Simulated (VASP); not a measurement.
# Si15GeC15 (a cell with a defect) (vacancy hop of C beside Ge) in VASP: notebook

Si15GeC15 (a cell with a defect) (vacancy hop of C beside Ge) is run at these levels: PBE; tasks: single point.

All numbers are computed with VASP 6.6.1; they aren't measurements. Logs are shortened: lines on timing, memory, paths and dates and some standing lists are left out, and cuts for length are marked.

## Step 1: The cell of the first run

The cell holds a defect, 31 atoms: a = 7.586 Å, b = 7.586 Å, c = 7.586 Å, α = 109.47°, β = 109.47°, γ = 109.47°.

## Step 2: Single point, PBE

INCAR reads:

```
SYSTEM = Si15GeC15
  PREC = Accurate
  ENCUT = 520
  EDIFF = 1E-6
  ISMEAR = -1
  SIGMA = 0.01
  LREAL = Auto
  LASPH = .TRUE.
  NELM = 120
  ALGO = Normal
  ISIF = 2
  LWAVE = .FALSE.
  LCHARG = .FALSE.
  GGA = PE
  NELECT = 132.0
  NBANDS = 88
  GGA_COMPAT = .FALSE.
```

KPOINTS reads:

```
regular mesh
0
G
  1 1 1
  0 0 0
```

POSCAR reads:

```
Si15GeC15
1.0
   -4.3797050000      4.3797050000     -4.3797050000
    4.3797050000      4.3797050000      4.3797050000
    4.3797050000     -4.3797050000     -4.3797050000
Si Ge C
15 1 15
Direct
    0.0014764497      0.0010938808      0.7310163838
    0.0003077078      0.2507202527      0.5003336711
    0.0003132888      0.5000973962      0.2509552225
    0.0014702653      0.7307797964      0.0013243345
    0.2511020500     -0.0000777055      0.5003317962
    0.2510999310      0.5000930155      0.0001594793
    0.2488004777      0.7492757378      0.7495095402
    0.5004766862     -0.0000712458      0.2509547603
    0.5004724094      0.2507159464      0.0001578414
    0.5015224116      0.5011393051      0.7523253290
    0.5015234192      0.7520877521      0.5013762784
    0.7311552937      0.0010825119      0.0013191879
    0.7496573561      0.2484203140      0.7495096471
    0.7524723851      0.5011426597      0.5013777909
    0.7496567133      0.7492737603      0.2486632562
    0.2489287981      0.2485474299      0.2487887463
    0.0004345870      0.2509891468      0.7530687729
    0.0009124760      0.4997366341      0.4999708276
    0.0004319687      0.7528378763      0.2512217118
    0.2513690477      0.0000515727      0.7530660897
    0.2479599934      0.2475757549      0.5067847629
    0.2479652003      0.5065410688      0.2478125325
    0.2513666307      0.7528371682      0.0002904701
    0.5001219462      0.0005302207      0.4999732186
    0.5069264221      0.2475845495      0.2478152570
    0.5001249388      0.4997415644      0.0007685565
    0.5030632627      0.7500037169      0.7502410130
    0.7532197833      0.0000505462      0.2512204429
    0.7532179913      0.2509827579      0.0002900283
    0.7503884008      0.5026839285      0.7502426868
    0.7503877526      0.7500053505      0.5029236362
```

Potentials or basis: VASP PAW PBE potentials, release 64 (Si, Ge_d, C).

Run with:

```bash
$ cat potpaw_PBE.64/Si/POTCAR potpaw_PBE.64/Ge_d/POTCAR potpaw_PBE.64/C/POTCAR > POTCAR
$ mpirun -np 1 vasp_gam > vasp.out
```

OUTCAR:

```text
SYSTEM = Si15GeC15
   PREC = Accurate
   ENCUT = 520
   EDIFF = 1E-6
   ISMEAR = -1
   LREAL = Auto
   LASPH = .TRUE.
   NELM = 120
   ISIF = 2
   GGA = PE
   NELECT = 132.0

 ion  position               nearest neighbor table
   1  0.001  0.001  0.731-  20 1.85  17 1.85  31 1.85   2 2.98   5 2.98  15 2.99   9 3.09   6 3.09
                             7 3.10  13 3.10  14 3.10  11 3.10
   2  0.000  0.251  0.500-  21 1.87  18 1.89  28 1.89  17 1.92   1 2.98  14 3.09   7 3.09   3 3.09
                            12 3.09   6 3.10  13 3.10   8 3.10  10 3.10  15 3.11   5 3.11
   3  0.000  0.500  0.251-  22 1.87  18 1.89  29 1.89  19 1.92   4 2.98  14 3.09   7 3.09   2 3.09
                            12 3.09   5 3.10  15 3.10   9 3.10  11 3.10  13 3.11   6 3.11
   4  0.001  0.731  0.001-  23 1.85  19 1.85  30 1.85   3 2.98   6 2.98  13 2.99   8 3.09   5 3.09
                             7 3.10  15 3.10  14 3.10  10 3.10
   5  0.251  1.000  0.500-  21 1.87  24 1.89  19 1.89  20 1.92   1 2.98  11 3.09  13 3.09   8 3.09
                             4 3.09   3 3.10   9 3.10   7 3.10  10 3.10  15 3.11   2 3.11
   6  0.251  0.500  0.000-  22 1.87  26 1.89  17 1.89  23 1.92   4 2.98  10 3.09  15 3.09   9 3.09
                             1 3.09   2 3.10   8 3.10   7 3.10  11 3.10  13 3.11   3 3.11
   7  0.249  0.749  0.750-  20 1.89  23 1.89  18 1.89  27 1.93  12 2.99  14 3.07   3 3.09   2 3.09
                             1 3.10   4 3.10   5 3.10   6 3.10  11 3.10  10 3.10   9 3.11   8 3.11
   8  0.500  1.000  0.251-  25 1.87  24 1.89  23 1.89  28 1.92  12 2.98  11 3.09  13 3.09   5 3.09
                             4 3.09   2 3.10   6 3.10  15 3.10  14 3.10   7 3.11   9 3.11
   9  0.500  0.251  0.000-  25 1.87  26 1.89  20 1.89  29 1.92  12 2.98  10 3.09  15 3.09   6 3.09
                             1 3.09   5 3.10  13 3.10   3 3.10  14 3.10   7 3.11   8 3.11
  10  0.502  0.501  0.752-  30 1.89  27 1.89  26 1.89  21 1.90  15 3.07   9 3.09   6 3.09  12 3.10
                             4 3.10  13 3.10   7 3.10   2 3.10   5 3.10  11 3.11  14 3.11
  11  0.502  0.752  0.501-  31 1.89  27 1.89  24 1.89  22 1.90  13 3.07   5 3.09   8 3.09  12 3.10
                             1 3.10  15 3.10   7 3.10   3 3.10   6 3.10  14 3.11  10 3.11
  12  0.731  0.001  0.001-  29 1.85  28 1.85  27 1.85   8 2.98   9 2.98   7 2.99   2 3.09   3 3.09
                            13 3.10  15 3.10  11 3.10  10 3.10
  13  0.750  0.248  0.750-  17 1.89  29 1.89  24 1.89  30 1.93   4 2.99  11 3.07   8 3.09   5 3.09
                             1 3.10  12 3.10   2 3.10   9 3.10  10 3.10  14 3.10   6 3.11   3 3.11
  14  0.752  0.501  0.501-  31 1.89  30 1.89  18 1.89  25 1.90   7 3.07   2 3.09   3 3.09   4 3.10
                             1 3.10  15 3.10  13 3.10   8 3.10   9 3.10  11 3.11  10 3.11
  15  0.750  0.749  0.249-  19 1.89  28 1.89  26 1.89  31 1.93   1 2.99  10 3.07   6 3.09   9 3.09
                             4 3.10  12 3.10   3 3.10   8 3.10  14 3.10  11 3.10   5 3.11   2 3.11
  16  0.249  0.249  0.249-  22 1.96  21 1.96  25 1.96
  17  0.000  0.251  0.753-   1 1.85  13 1.89   6 1.89   2 1.92
  18  0.001  0.500  0.500-   2 1.89   3 1.89   7 1.89  14 1.89
  19  0.000  0.753  0.251-   4 1.85  15 1.89   5 1.89   3 1.92
  20  0.251  0.000  0.753-   1 1.85   7 1.89   9 1.89   5 1.92
  21  0.248  0.248  0.507-   5 1.87   2 1.87  10 1.90  16 1.96
  22  0.248  0.507  0.248-   6 1.87   3 1.87  11 1.90  16 1.96
  23  0.251  0.753  0.000-   4 1.85   7 1.89   8 1.89   6 1.92
  24  0.500  0.001  0.500-   8 1.89   5 1.89  13 1.89  11 1.89
  25  0.507  0.248  0.248-   9 1.87   8 1.87  14 1.90  16 1.96
[... 202 lines left out ...]
   LORBIT       =      0    0 simple, 1 ext, 2 COOP (PROOUT), +10 PAW based schemes
   GGA     = PE    functional components
   LHFCALC =     F    Hartree Fock is set to
   AEXX    =    0.0000 exact exchange contribution
   IVDW    =     0    specifies the selected vdW correction
   LEPSILON=     F    determine dielectric tensor
   LRPA    =     F    only Hartree local field effects (RPA)
 non-spin polarized calculation
  energy-cutoff  :      520.00
  volume of cell :      336.04
 maximum number of plane-waves:      4475
   NGX = 29   NGY = 29   NGZ = 29

 number of electron     131.9999989 magnetization

 Free energy of the ion-electron system (eV)
  ---------------------------------------------------
  ext. energy  EPLUGINS =         0.00000000
  ---------------------------------------------------
  free energy    TOTEN  =      -242.43433702 eV

  energy without entropy =     -242.43433702  energy(sigma->0) =     -242.43433702

 E-fermi :   7.6881     XC(G=0): -11.1599

 val. band max:        7.4304448135   @ k =   0.0000   0.0000   0.0000
 cond. band min:       9.4251672170   @ k =   0.0000   0.0000   0.0000
 fundamental gap:      1.9947224034
 Fermi energy:         7.6880627228

 k-point     1 :       0.0000    0.0000    0.0000
  band No.  band energies     occupation
      1     -16.1356      2.00000
      2     -16.1166      2.00000
      3     -16.1165      2.00000
      4     -16.0171      2.00000
      5     -16.0171      2.00000
      6      -7.4430      2.00000
[... 70 lines left out ...]
     77      13.3268      0.00000
     78      13.3561      0.00000
 [bands above 78 left out]

------------------------ aborting loop because EDIFF is reached ----------------------------------------

  FORCE on cell =-STRESS in cart. coord.  units (eV):
  Direction    XX          YY          ZZ          XY          YZ          ZX
  --------------------------------------------------------------------------------------
  -------------------------------------------------------------------------------------
  Total      -17.6605858    -17.6596220    -17.6605858     -1.6926829      1.6926830      1.6901679
  in kB      -84.2017501    -84.1971548    -84.2017501     -8.0703361      8.0703367      8.0583451
  external PRESSURE =     -84.2002183 kB  Pullay stress =       0.0000000 kB

 VOLUME and BASIS-vectors are now :
 -----------------------------------------------------------------------------
  energy-cutoff  :      520.00
  volume of cell :      336.04
      direct lattice vectors                 reciprocal lattice vectors
    -4.379705000  4.379705000 -4.379705000     0.000000000  0.114162940 -0.114162940
     4.379705000  4.379705000  4.379705000     0.114162940  0.114162940  0.000000000
     4.379705000 -4.379705000 -4.379705000     0.114162940  0.000000000 -0.114162940

 POSITION                                       TOTAL-FORCE (eV/Angst)
 -----------------------------------------------------------------------------------
      3.19996     -3.19038     -3.20331        -0.005331     -0.013125      0.005331
      3.28805     -1.09189     -1.09458        -0.003146     -0.001155     -0.003387
      3.28802      1.09254      1.08980        -0.002742      0.002911      0.001728
      3.19996      3.20124      3.18836        -0.004931     -0.005343      0.012163
      5.47092      3.28781      1.08831         0.003387     -0.001155      0.003146
      1.09121      3.28931      1.08982         0.004079     -0.001812      0.001428
[... 23 lines left out ...]
      2.20097      2.20225     -4.37071        -0.013985     -0.014759      0.003241
      2.20098      4.36862     -2.20433        -0.012266     -0.002977      0.012266
 -----------------------------------------------------------------------------------
    total drift:                               -0.008199     -0.027881      0.050911

  FREE ENERGIE OF THE ION-ELECTRON SYSTEM (eV)
  ---------------------------------------------------
  free  energy   TOTEN  =      -242.4343370161 eV

  energy  without entropy=     -242.4343370161  energy(sigma->0) =     -242.43433702
```

stdout:

```text
POSCAR found type information on POSCAR SiGeC
 POSCAR found :  3 types and      31 ions
 scaLAPACK will be used
 LDA part: xc-table for (Slater+PW92), standard interpolation
 POSCAR, INCAR and KPOINTS ok, starting setup
 FFT: planning ... GRIDC
 FFT: planning ... GRID_SOFT
 FFT: planning ... GRID
 WAVECAR not read
 entering main loop
 the old and the new charge density differ
 old charge density:   134.00000 new  132.00000
    0.339E+01
```

It took 1.8 min on 1 thread of Intel Xeon 8259CL, shared host; peak memory 0.4 GiB.

Results:

- Free energy: -242.4343 eV
- Largest force: 0.021 eV/Å

Forces on the atoms (eV/Å):
```
Si  -0.005 -0.013  0.005
Si  -0.003 -0.001 -0.003
Si  -0.003  0.003  0.002
Si  -0.005 -0.005  0.012
Si   0.003 -0.001  0.003
Si   0.004 -0.002  0.001
Si   0.005  0.004 -0.005
Si  -0.002  0.003  0.003
Si  -0.001 -0.002 -0.004
Si   0.000  0.010  0.000
Si   0.000  0.000 -0.010
Si  -0.012 -0.005  0.005
Si   0.005  0.004 -0.005
Si   0.010  0.000  0.000
Si   0.004  0.007 -0.004
Ge   0.010  0.010 -0.010
C    0.003  0.010  0.005
C   -0.007  0.004 -0.004
C    0.003 -0.004 -0.012
C   -0.005  0.010 -0.003
C   -0.004  0.010  0.004
C   -0.004 -0.005 -0.007
C   -0.005  0.005 -0.011
C    0.004  0.004  0.007
C    0.007 -0.005  0.004
C    0.004 -0.008 -0.004
C   -0.003 -0.015  0.014
C    0.012 -0.004 -0.003
C    0.011  0.005  0.005
C   -0.014 -0.015  0.003
C   -0.012 -0.003  0.012
```

Caveat: the k points lie up to 1.01 Å⁻¹ apart; the cell carries a net charge on a neutralising background, which shifts energy and pressure; the cell is charged against a uniform background, so pressure and absolute levels hang on convention.

## Step 3: Single point, PBE

INCAR reads:

```
ALGO = Normal
EDIFF = 1E-6
ENCUT = 520
GGA = PE
GGA_COMPAT = False
ISIF = 2
ISMEAR = -1
LASPH = True
LCHARG = False
LREAL = Auto
LWAVE = False
NBANDS = 88
NELECT = 132.0
NELM = 120
PREC = Accurate
SIGMA = 0.01
```

KPOINTS reads:

```
k-points
0
Gamma
  1 1 1
```

POSCAR reads:

```
Si15GeC15
1.0
   -4.3797050000      4.3797050000     -4.3797050000
    4.3797050000      4.3797050000      4.3797050000
    4.3797050000     -4.3797050000     -4.3797050000
Si Ge C
15 1 15
Direct
    0.0014764693      0.0010939093      0.7310164726
    0.0003077833      0.2507203111      0.5003336983
    0.0003132631      0.5000973810      0.2509552584
    0.0014703045      0.7307798128      0.0013244043
    0.2511020719     -0.0000777450      0.5003317575
    0.2510999028      0.5000930428      0.0001594856
    0.2488005471      0.7492758074      0.7495096131
    0.5004766303     -0.0000712377      0.2509548018
    0.5004724062      0.2507159729      0.0001578873
    0.5015224770      0.5011393461      0.7523253278
    0.5015233903      0.7520877548      0.5013762342
    0.7311552947      0.0010824930      0.0013191528
    0.7496574541      0.2484203845      0.7495097273
    0.7524723697      0.5011426569      0.5013778325
    0.7496567691      0.7492738666      0.2486633232
    0.2489288662      0.2485474478      0.2487887883
    0.0004346183      0.2509891648      0.7530687569
    0.0009125044      0.4997366261      0.4999707743
    0.0004319926      0.7528379194      0.2512217147
    0.2513690991      0.0000516016      0.7530661312
    0.2479600795      0.2475758070      0.5067848177
    0.2479652168      0.5065410798      0.2478125810
    0.2513665875      0.7528371203      0.0002904305
    0.5001220402      0.0005302869      0.4999732859
    0.5069264939      0.2475845976      0.2478153209
    0.5001248943      0.4997415351      0.0007685449
    0.5030632200      0.7500037103      0.7502410550
    0.7532196803      0.0000504600      0.2512203447
    0.7532179679      0.2509827717      0.0002899739
    0.7503883252      0.5026838566      0.7502426533
    0.7503877544      0.7500053086      0.5029235987
```

Potentials or basis: VASP PAW PBE potentials, release 64 (Si, Ge_d, C).

Run with:

```bash
$ cat potpaw_PBE.64/Si/POTCAR potpaw_PBE.64/Ge_d/POTCAR potpaw_PBE.64/C/POTCAR > POTCAR
$ mpirun -np 1 vasp_gam > vasp.out
```

Run time: 2.4 min. Hardware: 1 thread of Intel Xeon 8259CL, shared host; peak memory 0.4 GiB.

Results (log left out):

| Property | Result |
| --- | --- |
| Free energy | -242.4343 eV |
| Largest force | 0.021 eV/Å |

Forces in eV/Å, atoms in the order of the input:
```
Si  -0.005 -0.013  0.005
Si  -0.003 -0.001 -0.003
Si  -0.003  0.003  0.002
Si  -0.005 -0.005  0.012
Si   0.003 -0.001  0.003
Si   0.004 -0.002  0.001
Si   0.005  0.004 -0.005
Si  -0.002  0.003  0.003
Si  -0.001 -0.002 -0.004
Si   0.000  0.010  0.000
Si   0.000  0.000 -0.010
Si  -0.012 -0.005  0.005
Si   0.005  0.004 -0.005
Si   0.010  0.000  0.000
Si   0.004  0.007 -0.004
Ge   0.010  0.010 -0.010
C    0.003  0.010  0.005
C   -0.007  0.004 -0.004
C    0.003 -0.004 -0.012
C   -0.005  0.010 -0.003
C   -0.004  0.010  0.004
C   -0.004 -0.005 -0.007
C   -0.005  0.005 -0.011
C    0.004  0.004  0.007
C    0.007 -0.005  0.004
C    0.004 -0.008 -0.004
C   -0.003 -0.015  0.014
C    0.012 -0.004 -0.003
C    0.011  0.005  0.005
C   -0.014 -0.015  0.003
C   -0.012 -0.003  0.012
```

Levels at points of the mesh, in eV from the Fermi level:
```tsv
k point	band 64	band 65	band 66	band 67	band 68	band 69
(0.00, 0.00, 0.00)	-0.27	-0.26	-0.26	1.74	1.74	1.84
```

Caveat: the k points lie up to 1.01 Å⁻¹ apart; the cell carries a net charge on a neutralising background, which shifts energy and pressure; the cell is charged against a uniform background, so pressure and absolute levels hang on convention.
